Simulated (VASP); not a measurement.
# CaBr (P-6m2) in VASP: settings compared, part 2 of 3

VASP 6.6.1. Earlier steps stand in the parts before.

**3. Single point, PBEsol**

Contents of INCAR:

```
PREC     = Accurate       # precision mode
ENCUT    = 500            # plane-wave cutoff, eV
EDIFF    = 1E-6           # SCF threshold, eV
ISMEAR   = 0              # smearing method
SIGMA    = 0.1            # smearing width, eV
LREAL    = F              # projectors in reciprocal space
LASPH    = T              # aspherical terms in the spheres
NELM     = 120            # most SCF steps
ALGO     = Normal         # electronic algorithm
ISIF     = 2              # what is computed and relaxed
LWAVE    = F              # write WAVECAR
LCHARG   = T              # write CHGCAR
GGA      = PS             # functional
LELF     = T              # ELF
LVHAR    = T            
NBANDS   = 16             # bands
GGA_COMPAT= F
```

Contents of KPOINTS:

```
regular mesh
0
Gamma
  6 6 4
```

Contents of POSCAR:

```
CaBr
1.0
    3.9170223818      0.0000000000      0.0000000000
   -1.9585111909      3.3922408898      0.0000000000
    0.0000000000      0.0000000000      4.3410340000
Ca Br
1 1
Direct
    0.0000000000      0.0000000000      0.0000000000
    0.3333333333      0.6666666667      0.5000000000
```

Potentials or basis: VASP PAW PBE potentials, release 64 (Ca_sv, Br).

Started as:

```sh
> cat potpaw_PBE.64/Ca_sv/POTCAR potpaw_PBE.64/Br/POTCAR > POTCAR
> mpirun -np 1 vasp_std > vasp.out
```

Run time: 34 s. Hardware: 1 thread of Intel Xeon 8481C, shared host; peak memory 0.17 GiB.

Results (log left out):

```yaml
Free_energy: -6.5440 eV
Pressure: -1.4 GPa
Band_gap_on_the_k_mesh: zero (an odd number of electrons rules out a gap without spin polarisation)
```

Stress tensor (GPa, compression positive):
```
-1.54  0.00  0.00
 0.00 -1.54  0.00
 0.00  0.00 -0.98
```

Levels at points of the mesh, in eV from the Fermi level:
```csv
k point,band 6,band 7,band 8,band 9,band 10,band 11,band 12,band 13
"(0.00, 0.00, 0.00)",-5.51,-4.53,-4.53,-1.85,0.46,2.33,2.33,2.83
"(0.50, 0.00, 0.00)",-6.89,-5.46,-4.91,-0.11,1.14,2.30,2.41,2.92
"(0.00, 0.00, 0.50)",-7.09,-4.45,-4.45,1.02,1.64,1.64,1.93,2.52
"(0.50, 0.00, 0.50)",-6.50,-6.20,-5.06,-0.33,1.70,2.77,3.56,3.59
```

Caveat: the k points lie up to 0.36 Å⁻¹ apart, too coarse for converged energies and pressures of a metal; the PAW data sets were made with another functional, which shifts forces and pressure a little; an odd number of electrons without spin polarisation forces a metal; a magnetic or distorted state may lie lower.

**4. Single point, PBE**

Contents of INCAR:

```
  PREC = Accurate
  ENCUT = 500
  EDIFF = 1E-6
  ISMEAR = -1
  SIGMA = 0.013
  LREAL = False
  LASPH = True
  NELM = 120
  ALGO = Normal
  ISIF = 2
  LWAVE = False
  LCHARG = False
  GGA = PE
  NBANDS = 16
  GGA_COMPAT = False
```

KPOINTS is that of step 3.

POSCAR is that of step 3.

Potentials or basis: VASP PAW PBE potentials, release 64 (Ca_sv, Br).

Started as:

```sh
> cat potpaw_PBE.64/Ca_sv/POTCAR potpaw_PBE.64/Br/POTCAR > POTCAR
> mpirun -np 1 vasp_std > vasp.out
```

OUTCAR:

```text
PREC = Accurate
   ENCUT = 500
   EDIFF = 1E-6
   ISMEAR = -1
   LREAL = False
   LASPH = True
   NELM = 120
   ISIF = 2
   GGA = PE

 ion  position               nearest neighbor table
   1  0.000  0.000  0.000-
   2  0.333  0.667  0.500-

  LATTYP: Found a hexagonal cell.
 ALAT       =     3.9170223818
 C/A-ratio  =     1.1082484543

  Lattice vectors:

 A1 = (   3.9170223818,   0.0000000000,   0.0000000000)
 A2 = (  -1.9585111909,   3.3922408898,   0.0000000000)
 A3 = (   0.0000000000,   0.0000000000,   4.3410340000)

Analysis of symmetry for initial positions (statically):
=====================================================================
 Subroutine PRICEL returns:
 Original cell was already a primitive cell.

 Routine SETGRP: Setting up the symmetry group for a
 hexagonal supercell.

 Subroutine GETGRP returns: Found 12 space group operations
 (whereof 12 operations were pure point group operations)
 out of a pool of 24 trial point group operations.

The static configuration has the point symmetry D_3h.

Analysis of symmetry for dynamics (positions and initial velocities):
=====================================================================
 Subroutine PRICEL returns:
 Original cell was already a primitive cell.

 Routine SETGRP: Setting up the symmetry group for a
 hexagonal supercell.

 Subroutine GETGRP returns: Found 12 space group operations
 (whereof 12 operations were pure point group operations)
 out of a pool of 24 trial point group operations.

The dynamic configuration has the point symmetry D_3h.

 Subroutine INISYM returns: Found 12 space group operations
 (whereof 12 operations are pure point group operations),
 and found     1 'primitive' translations

----------------------------------------------------------------------------------------

                                     Primitive cell

[... 102 lines left out ...]
   EFERMI_NEDOS =   21; number of points for ismear=-14 and -15
   IALGO  =     38    algorithm
   IMIX   =      4    mixing-type and parameters
     AMIX     =   0.40;   BMIX     =  1.00
     AMIX_MAG =   1.60;   BMIX_MAG =  1.00
  volume/ion in A,a.u.               =      28.84       194.63
  Fermi-wavevector in a.u.,A,eV,Ry     =   1.089463  2.058787 16.149159  1.186930
  Thomas-Fermi vector in A             =   2.225667
   LORBIT       =      0    0 simple, 1 ext, 2 COOP (PROOUT), +10 PAW based schemes
   GGA     = PE    functional components
   LHFCALC =     F    Hartree Fock is set to
   AEXX    =    0.0000 exact exchange contribution
   IVDW    =     0    specifies the selected vdW correction
   LEPSILON=     F    determine dielectric tensor
   LRPA    =     F    only Hartree local field effects (RPA)
 non-spin polarized calculation
  energy-cutoff  :      500.00
  volume of cell :       57.68
 maximum number of plane-waves:      1488
 NGX is ok and might be reduce to    30

 number of electron      16.9999998 magnetization

 Free energy of the ion-electron system (eV)
  ---------------------------------------------------
  ext. energy  EPLUGINS =         0.00000000
  ---------------------------------------------------
  free energy    TOTEN  =        -6.03492176 eV

  energy without entropy =       -6.03330363  energy(sigma->0) =       -6.03411270

 E-fermi :   4.6266     XC(G=0):  -8.8097

 val. band max:        4.6116556073   @ k =   0.5000   0.0000   0.2500
 cond. band min:       4.6990548545   @ k =   0.1667   0.1667   0.2500
 fundamental gap:      0.0873992471
 Fermi energy:         4.6266415907

 k-point     1 :       0.0000    0.0000    0.0000
  band No.  band energies     occupation
      1     -37.7401      2.00000
      2     -18.8064      2.00000
      3     -18.6893      2.00000
      4     -18.6893      2.00000
      5     -12.9593      2.00000
      6      -0.8982      2.00000
[... 376 lines left out ...]
      3     -18.7708      2.00000
      4     -18.7624      2.00000
      5     -12.5496      2.00000
      6      -1.5367      2.00000
[... 8 lines left out ...]
     15       8.9617      0.00000
     16      10.6290      0.00000

------------------------ aborting loop because EDIFF is reached ----------------------------------------

  FORCE on cell =-STRESS in cart. coord.  units (eV):
  Direction    XX          YY          ZZ          XY          YZ          ZX
  --------------------------------------------------------------------------------------
  -------------------------------------------------------------------------------------
  Total        0.0400634      0.0400634      0.3423947      0.0000000      0.0000000      0.0000000
  in kB        1.1128140      1.1128140      9.5104624      0.0000000      0.0000000      0.0000000
  external PRESSURE =       3.9120301 kB  Pullay stress =       0.0000000 kB

 VOLUME and BASIS-vectors are now :
 -----------------------------------------------------------------------------
  energy-cutoff  :      500.00
  volume of cell :       57.68
      direct lattice vectors                 reciprocal lattice vectors
     3.917022382  0.000000000  0.000000000     0.255295963  0.147395193  0.000000000
    -1.958511191  3.392240890  0.000000000     0.000000000  0.294790386  0.000000000
     0.000000000  0.000000000  4.341034000     0.000000000  0.000000000  0.230359864

 POSITION                                       TOTAL-FORCE (eV/Angst)
 -----------------------------------------------------------------------------------
      0.00000      0.00000      0.00000         0.000000     -0.000000      0.000000
     -0.00000      2.26149      2.17052        -0.000000      0.000000      0.000000
 -----------------------------------------------------------------------------------
    total drift:                                0.000000     -0.000000     -0.000000

  FREE ENERGIE OF THE ION-ELECTRON SYSTEM (eV)
  ---------------------------------------------------
  free  energy   TOTEN  =        -6.0349217610 eV

  energy  without entropy=       -6.0333036339  energy(sigma->0) =       -6.03411270
```

OSZICAR:

```text
N       E                     dE             d eps       ncg     rms          rms(c)
DAV:   1     0.117797534238E+03    0.11780E+03   -0.73795E+03   672   0.904E+02
DAV:   2    -0.414750767048E+00   -0.11821E+03   -0.11270E+03   880   0.240E+02
DAV:   3    -0.584318178098E+01   -0.54284E+01   -0.53789E+01   856   0.485E+01
DAV:   4    -0.606529394108E+01   -0.22211E+00   -0.22177E+00   992   0.860E+00
DAV:   5    -0.606647663405E+01   -0.11827E-02   -0.11826E-02   864   0.740E-01    0.465E+00
DAV:   6    -0.603333111444E+01    0.33146E-01   -0.61797E-02   840   0.198E+00    0.295E+00
DAV:   7    -0.603596698659E+01   -0.26359E-02   -0.76706E-02   864   0.233E+00    0.223E-01
DAV:   8    -0.603475295738E+01    0.12140E-02   -0.74356E-03   784   0.743E-01    0.629E-02
DAV:   9    -0.603490085627E+01   -0.14790E-03   -0.44665E-04   904   0.152E-01    0.329E-02
DAV:  10    -0.603491307714E+01   -0.12221E-04   -0.29582E-05   752   0.471E-02    0.976E-03
DAV:  11    -0.603492189794E+01   -0.88208E-05   -0.14545E-05   752   0.250E-02    0.130E-03
DAV:  12    -0.603492176101E+01    0.13693E-06   -0.11143E-07   664   0.264E-03
   1 F= -.60349218E+01 E0= -.60341127E+01  d E =-.161813E-02
```

stdout:

```text
POSCAR found type information on POSCAR CaBr
 POSCAR found :  2 types and       2 ions
 scaLAPACK will be used
 LDA part: xc-table for (Slater+PW92), standard interpolation
 POSCAR, INCAR and KPOINTS ok, starting setup
 FFT: planning ... GRIDC
 FFT: planning ... GRID_SOFT
 FFT: planning ... GRID
 WAVECAR not read
 entering main loop
```

It took 16 s on 1 thread of AMD EPYC (Zen 3), shared host; peak memory 0.15 GiB.

What came out:

```
Free energy            : -6.0349 eV
Pressure               : 0.4 GPa
Band gap on the k mesh : zero (an odd number of electrons rules out a gap without spin polarisation)
```

Caveat: the k points lie up to 0.36 Å⁻¹ apart, too coarse for converged energies and pressures of a metal; an odd number of electrons without spin polarisation forces a metal; a magnetic or distorted state may lie lower.

[end of part 2 of 3]

The gap in the log of VASP goes by the Fermi energy; the results here count the filled bands.